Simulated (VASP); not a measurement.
**Si2Sb: relaxation of cell and atoms with PBE**

Si2Sb:

```
Si Sb
1.0
     6.77112    0.00000    0.00000
     0.00000    6.77112    0.00000
     0.00000    0.00000    2.48287
Si Sb
4 2
Direct
  0.17680 0.32320 0.00000
  0.32320 0.82320 0.00000
  0.82320 0.67680 0.00000
  0.67680 0.17680 0.00000
  0.00000 0.00000 0.00000
  0.50000 0.50000 0.00000
```

The cell was generated, and may not be a known phase.

```
Program                : VASP 6.6.1
Task                   : relaxation of cell and atoms
Functional             : PBE
Potentials or basis    : VASP PAW PBE potentials, release 64 (Si, Sb)
Cutoff                 : 500 eV
k mesh                 : 4 × 4 × 8
Occupations            : gaussian, width 0.1 eV
Spin                   : no spin polarisation
Dipole correction      : no
Further INCAR settings : ALGO = Normal; EDIFF = 1e-07; IBRION = 2; EDIFFG = -0.04; NSW = 90; ISIF = 3
```

```
Relaxed volume                        : 22.74 Å³/atom
Relaxed cell                          : a = 6.988 Å, b = 6.988 Å, c = 2.794 Å, α = 90.00°, β = 90.00°, γ = 90.00°
Space group after relaxing (to 0.1 Å) : P4/mbm (No. 127)
Energy gained by relaxing             : 837.6 meV/atom
Ionic steps                           : 19
Pressure after relaxing               : 0.1 GPa
Largest force after relaxing          : 0.005 eV/Å
Band gap on the k mesh                : zero (bands 13 and 14 overlap by 4.08 eV)
```

Forces on the atoms (eV/Å):
```
Si  -0.003  0.003  0.000
Si   0.003  0.003  0.000
Si   0.003 -0.003  0.000
Si  -0.003 -0.003  0.000
Sb   0.000  0.000  0.000
Sb   0.000  0.000  0.000
```

Stress tensor (GPa, compression positive):
```
0.11 0.00 0.00
0.00 0.11 0.00
0.00 0.00 0.01
```

Step by step:
```tsv
step	energy change (eV)	largest force (eV/Å)	pressure (GPa)	volume (Å³)
1	0.0000	1.5289	29.77	113.83
2	-2.1217	0.3111	-6.63	181.94
3	-2.8924	0.6344	-0.36	150.55
4	-2.8923	0.6214	-0.64	151.36
5	-2.9712	0.6812	-0.65	150.41
6	-3.2641	1.0059	-0.69	147.56
7	-4.1431	1.3422	-1.11	141.93
8	-4.2069	3.2310	6.81	130.89
9	-4.5685	1.2244	-0.73	138.93
10	-4.9602	0.2942	0.88	134.89
11	-4.9616	0.0302	1.32	134.35
12	-4.7876	0.2993	-3.93	147.23
13	-5.0115	0.0852	-0.88	138.49
14	-4.9584	0.0091	2.16	133.07
15	-5.0251	0.0712	-0.05	136.61
16	-5.0252	0.0711	-0.02	136.56
17	-5.0252	0.0711	0.00	136.52
18	-5.0248	0.0806	0.19	136.34
19	-5.0258	0.0045	0.08	136.44
```

Final structure:
```cif
data_structure
_symmetry_space_group_name_H-M 'P 1'
_symmetry_Int_Tables_number 1
_cell_length_a 6.9885
_cell_length_b 6.9885
_cell_length_c 2.7936
_cell_angle_alpha 90.000
_cell_angle_beta 90.000
_cell_angle_gamma 90.000
_cell_volume 136.44
loop_
_atom_site_label
_atom_site_type_symbol
_atom_site_fract_x
_atom_site_fract_y
_atom_site_fract_z
_atom_site_occupancy
Si1 Si 0.12041 0.37959 0.00000 1
Si2 Si 0.37959 0.87959 0.00000 1
Si3 Si 0.87959 0.62041 0.00000 1
Si4 Si 0.62041 0.12041 0.00000 1
Sb1 Sb 0.00000 0.00000 0.00000 1
Sb2 Sb 0.50000 0.50000 0.00000 1
```

Levels at points of the mesh, in eV from the Fermi level:
| k point | band 10 | band 11 | band 12 | band 13 | band 14 | band 15 |
| --- | --- | --- | --- | --- | --- | --- |
| (0.00, 0.00, 0.00) | -0.76 | 0.20 | 0.20 | 0.33 | 2.32 | 2.72 |
| (0.50, 0.00, 0.00) | -2.80 | -1.00 | -1.00 | 1.64 | 1.64 | 2.23 |
| (0.50, 0.50, 0.00) | -4.16 | -1.61 | -1.61 | 1.83 | 1.83 | 2.70 |
| (0.00, 0.00, 0.50) | -2.48 | -2.31 | -2.31 | -2.07 | -2.07 | -0.34 |
| (0.50, 0.00, 0.50) | -3.43 | -1.71 | -1.71 | -1.55 | -1.55 | 0.32 |
| (0.50, 0.50, 0.50) | -2.02 | -1.60 | -1.60 | -1.55 | -1.55 | -0.91 |

Wall time 11 min on 1 thread of AMD EPYC 7R13 Processor (Zen 3) (shared host), peak memory 0.2 GiB.

Caveat: the volume moved by over 15 % at a fixed basis, so the end points are rough; spin-orbit coupling is left out, which moves the levels of the heavy elements.
